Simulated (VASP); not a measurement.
Runs of VASP 6.6.1 on CaS (Oldhamite). The structure is that of space group Fm-3m (No. 225), or close to it. The cells are those of the table. 

| task | cell | k mesh | smearing | gap on the mesh (eV) | pressure (GPa) |
| --- | --- | --- | --- | --- | --- |
| single point | a = 3.935 Å, angles 60.0°, 2 atoms | 6 × 6 × 6 | gaussian 0.01 eV | (a) | 0.3 |
| single point | a = 3.925 Å, angles 60.3°, 2 atoms | 6 × 6 × 6 | gaussian 0.01 eV | 1.93 | 0.3 |
| relaxation of cell and atoms | relaxed from a = 4.021 Å, angles 60.0°, 2 atoms | 12 × 12 × 12 | fermi-dirac 0.08 eV | 1.97 | 0.0 |
| single point | a = 3.945 Å, angles 59.7°, 2 atoms | 6 × 6 × 6 | gaussian 0.01 eV | 1.95 | 0.3 |

Alike in all rows: level LDA; potentials or basis VASP PAW LDA potentials, release 64 (Ca_sv, S); no spin polarisation; cutoff (eV) 500.

Problem. Estimate the missing entries.

Solution. (a) 1.96.

A k mesh can miss the band edges.

Cost: 4 timed runs behind this (inputs of 2 atoms) needed 34 to 44 s of wall time each, on one MPI rank of Intel Xeon 6975P-C (Granite Rapids) or Intel Xeon 8259CL. The hosts were shared, so the times are rough.
